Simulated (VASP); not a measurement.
# Gd (P6_3/mmc) in VASP: a series of runs, part 2 of 2

VASP 6.6.1. The steps go on from the part before.

### Step 4. Relaxation of shape and atoms at fixed volume, PBE+U, collinear spin, ferromagnetic start (34.47 Å³/atom)

This run uses another cell than the first one, of 34.47 Å³/atom.

INCAR

```
  ALGO = Normal
  EDIFF = 1E-7
  EDIFFG = -0.01
  ENCUT = 600
  GGA = PE
  GGA_COMPAT = F
  IBRION = 2
  ISIF = 4
  ISMEAR = 0
  ISPIN = 2
  KPAR = 4
  LASPH = T
  LCHARG = F
  LDAU = T
  LDAUJ = 0
  LDAUL = 3
  LDAUPRINT = 1
  LDAUTYPE = 2
  LDAUU = 6
  LMAXMIX = 6
  LORBIT = 11
  LREAL = F
  LWAVE = F
  MAGMOM = 8.25 8.25
  NELM = 200
  NELMIN = 4
  NSW = 60
  PREC = Accurate
  SIGMA = 0.05
```

KPOINTS

```
k-points
0
Gamma
  14 14 8
```

POSCAR

```
Gd
1.0
    3.6775710082      0.0000000000      0.0000000000
   -1.8387855041      3.1848699173      0.0000000000
    0.0000000000      0.0000000000      5.8863283753
Gd
2
Direct
    0.3333333333      0.6666666667      0.2500000000
    0.6666666667      0.3333333333      0.7500000000
```

Potentials or basis: VASP PAW PBE potentials, release 64 (Gd).

Command:

```console
cat potpaw_PBE.64/Gd/POTCAR > POTCAR
mpirun -np 4 vasp_std > vasp.out
```

OUTCAR:

```text
EDIFF = 1E-7
   EDIFFG = -0.01
   ENCUT = 600
   GGA = PE
   IBRION = 2
   ISIF = 4
   ISMEAR = 0
   ISPIN = 2
   LASPH = T
   LORBIT = 11
   LREAL = F
   NELM = 200
   NELMIN = 4
   NSW = 60
   PREC = Accurate

 ion  position               nearest neighbor table
   1  0.333  0.667  0.250-
   2  0.667  0.333  0.750-

  LATTYP: Found a hexagonal cell.
 ALAT       =     3.6775710082
 C/A-ratio  =     1.6006022351

  Lattice vectors:

 A1 = (   3.6775710082,   0.0000000000,   0.0000000000)
 A2 = (  -1.8387855041,   3.1848699173,   0.0000000000)
 A3 = (   0.0000000000,   0.0000000000,   5.8863283753)

Analysis of symmetry for initial positions (statically):
=====================================================================
 Subroutine PRICEL returns:
[... 279 lines left out ...]
 cond. band min:       2.8744851576   @ k =   0.3571   0.2857   0.0000
 fundamental gap:      0.0069900331
 Fermi energy:         2.8731329948

 spin component 1

 k-point     1 :       0.0000    0.0000    0.0000
  band No.  band energies     occupation
      1     -42.7722      1.00000
      2     -42.7168      1.00000
      3     -20.4155      1.00000
      4     -19.8867      1.00000
      5     -19.8867      1.00000
      6     -19.7971      1.00000
[... 1577 lines left out ...]
     29       6.4218      0.00000
     30       8.3951      0.00000

 [... further k-points ...]
[... 5 lines left out ...]
  --------------------------------------------------------------------------------------
  -------------------------------------------------------------------------------------
  Total       -0.2469453     -0.2469453     -0.2193081      0.0000000      0.0000000      0.0000000
  in kB       -5.7387070     -5.7387070     -5.0964529      0.0000000      0.0000000      0.0000000
  external PRESSURE =      -5.5246223 kB  Pullay stress =       0.0000000 kB

 VOLUME and BASIS-vectors are now :
 -----------------------------------------------------------------------------
  energy-cutoff  :      600.00
  volume of cell :       68.94
      direct lattice vectors                 reciprocal lattice vectors
     3.677571008  0.000000000  0.000000000     0.271918611  0.156992283  0.000000000
    -1.838785504  3.184869917  0.000000000     0.000000000  0.313984566  0.000000000
     0.000000000  0.000000000  5.886328375     0.000000000  0.000000000  0.169885188

 POSITION                                       TOTAL-FORCE (eV/Angst)
 -----------------------------------------------------------------------------------
     -0.00000      2.12325      1.47158        -0.000000     -0.000000      0.000000
      1.83879      1.06162      4.41475         0.000000      0.000000      0.000000
 -----------------------------------------------------------------------------------
    total drift:                                0.000000     -0.000000      0.000000

  FREE ENERGIE OF THE ION-ELECTRON SYSTEM (eV)
  ---------------------------------------------------
  free  energy   TOTEN  =       -22.8476291808 eV

  energy  without entropy=      -22.8455577091  energy(sigma->0) =      -22.84659344

 reached required accuracy - stopping structural energy minimisation

 total charge

# of ion       s       p       d       f       tot
--------------------------------------------------
    1        2.073   5.575   0.578   6.930  15.156
    2        2.073   5.575   0.578   6.930  15.156
--------------------------------------------------
tot          4.145  11.149   1.157  13.860  30.311

 magnetization (x)

# of ion       s       p       d       f       tot
--------------------------------------------------
    1        0.003  -0.056   0.242   6.922   7.111
    2        0.003  -0.056   0.242   6.922   7.111
--------------------------------------------------
tot          0.006  -0.111   0.484  13.844  14.223
```

CONTCAR:

```text
Gd
   1.00000000000000
     3.6775710082000002    0.0000000000000000    0.0000000000000000
    -1.8387855041000001    3.1848699172999999    0.0000000000000000
     0.0000000000000000    0.0000000000000000    5.8863283752999997
  Gd
     2
Direct
     0.3333333332999970    0.6666666667000030    0.2500000000000000
     0.6666666667000030    0.3333333332999970    0.7500000000000000

  0.00000000E+00  0.00000000E+00  0.00000000E+00
  0.00000000E+00  0.00000000E+00  0.00000000E+00
```

It took 2.4 min on 4 MPI ranks of Intel Xeon 6975P-C (Granite Rapids), shared host; peak memory 0.57 GiB.

What came out:

| Item | Value |
| --- | --- |
| Free energy | -22.8476 eV |
| Pressure after relaxing | -0.6 GPa |
| Net moment | 15.60 μB per cell |
| Site moments | Gd +7.11 μB |
| Valence electrons inside the program's atomic spheres | Gd 15.16 |

Final structure:
```
Gd
1.0
     3.67757    0.00000    0.00000
    -1.83879    3.18487    0.00000
     0.00000    0.00000    5.88633
Gd
2
Direct
  0.33333 0.66667 0.25000
  0.66667 0.33333 0.75000
```

Eigenvalues of the final occupation matrices:
```tsv
site	spin	trace	eigenvalues
site 1 f	1	6.93	0.99 0.99 0.99 0.99 0.99 0.99 0.99
site 1 f	2	0.00	0.00 0.00 0.00 0.00 0.00 0.00 0.00
site 2 f	1	6.93	0.99 0.99 0.99 0.99 0.99 0.99 0.99
site 2 f	2	0.00	0.00 0.00 0.00 0.00 0.00 0.00 0.00
```

Caveat: spin-orbit coupling is left out, which moves the levels of the heavy elements.

### Step 5. Single point, PBE+U, collinear spin, ferromagnetic start

INCAR

```
  ALGO = Normal
  EDIFF = 1E-7
  ENCUT = 520
  GGA = PE
  ISIF = 2
  ISMEAR = 0
  ISPIN = 2
  LASPH = True
  LCHARG = False
  LDAU = True
  LDAUJ = 0
  LDAUL = 3
  LDAUPRINT = 1
  LDAUTYPE = 2
  LDAUU = 6
  LMAXMIX = 6
  LORBIT = 11
  LREAL = False
  LWAVE = False
  MAGMOM = 8.25 8.25
  NBANDS = 29
  NELM = 150
  PREC = Accurate
  SIGMA = 0.05
```

KPOINTS is that of step 4.

POSCAR

```
Gd
1.0
    3.6533757616      0.0000000000      0.0000000000
   -1.8266878808      3.1639162191      0.0000000000
    0.0000000000      0.0000000000      5.8476014095
Gd
2
Direct
    0.3333333333      0.6666666667      0.2500000000
    0.6666666667      0.3333333333      0.7500000000
```

Command:

```console
cat potpaw_PBE.64/Gd/POTCAR > POTCAR
mpirun -np 1 vasp_std > vasp.out
```

It took 5.7 min on 1 thread of AMD EPYC 9R45 (Zen 5), shared host; peak memory 0.45 GiB.

It converged, with:

```
Free energy                                           : -22.8426 eV
Pressure                                              : 0.2 GPa
Net moment                                            : 15.59 μB per cell
Site moments                                          : Gd +7.11 μB
Valence electrons inside the program's atomic spheres : Gd 15.16
```

Levels at points of the mesh, in eV from the Fermi level:
Spin up:
| k point | band 24 | band 25 | band 26 | band 27 | band 28 | band 29 |
| --- | --- | --- | --- | --- | --- | --- |
| (0.00, 0.00, 0.00) | -2.61 | 0.78 | 1.17 | 1.17 | 1.27 | 1.76 |
| (0.50, 0.00, 0.00) | -1.84 | -1.40 | -0.28 | 0.87 | 0.95 | 1.56 |
| (0.00, 0.00, 0.50) | -3.73 | 0.28 | 0.28 | 1.10 | 1.10 | 1.10 |
| (0.50, 0.00, 0.50) | -2.27 | -0.63 | -0.63 | 1.24 | 1.24 | 2.36 |
Spin down:
```
           k point  band 8  band 9  band 10  band 11  band 12  band 13
(0.00, 0.00, 0.00)  -20.17   -4.23    -1.48     1.64     2.20     2.20
(0.50, 0.00, 0.00)  -20.26   -1.12    -0.94    -0.61     0.83     1.88
(0.00, 0.00, 0.50)  -20.23   -2.72    -2.72     1.32     1.32     2.20
(0.50, 0.00, 0.50)  -20.36   -1.40    -1.40     0.54     0.54     2.04
```

Eigenvalues of the final occupation matrices:
```csv
site,spin,trace,eigenvalues
site 1 f,1,6.93,0.99 0.99 0.99 0.99 0.99 0.99 0.99
site 1 f,2,0.00,0.00 0.00 0.00 0.00 0.00 0.00 0.00
site 2 f,1,6.93,0.99 0.99 0.99 0.99 0.99 0.99 0.99
site 2 f,2,0.00,0.00 0.00 0.00 0.00 0.00 0.00 0.00
```

Caveat: spin-orbit coupling is left out, which moves the levels of the heavy elements. The state reached can hang on the start; a lower one may exist.

### Step 6. Overview

```csv
task,spin,cell,k mesh,cutoff (eV),gap on the mesh (eV),pressure (GPa),moment (μB)
single point,"collinear, antiferromagnetic start","a = 3.653, b = 3.653, c = 5.848 Å, angles 90.0, 90.0, 120.0°, 2 atoms",4 × 4 × 3,600,none,-0.1,0.00
single point,"collinear, ferromagnetic start","a = 3.602, b = 3.602, c = 5.776 Å, angles 90.0, 90.0, 120.0°, 2 atoms",14 × 14 × 8,600,none,1.8,15.58
relaxation of shape and atoms at fixed volume,"collinear, ferromagnetic start","relaxed from a = 3.678, b = 3.678, c = 5.886 Å, angles 90.0, 90.0, 120.0°, 2 atoms",14 × 14 × 8,600,none,-0.6,15.60
single point,"collinear, ferromagnetic start","a = 3.653, b = 3.653, c = 5.848 Å, angles 90.0, 90.0, 120.0°, 2 atoms",14 × 14 × 8,520,none,0.2,15.59
```

Alike in all rows: level PBE+U; potentials or basis VASP PAW PBE potentials, release 64 (Gd); Gd f U = 6.0 eV; smearing gaussian 0.05 eV.

Caveats: some runs use coarse meshes; spin-orbit coupling is left out, which moves the levels of the heavy elements; an empty level that is flat over the whole mesh marks a ghost state of the potentials, not a band (at least some runs); the antiferromagnetic order is the one typed at the start, and another may lie lower (at least some runs).

Absolute energies hang on the potentials; compare differences alone.

The gap in the log of VASP goes by the Fermi energy; the results here count the filled bands.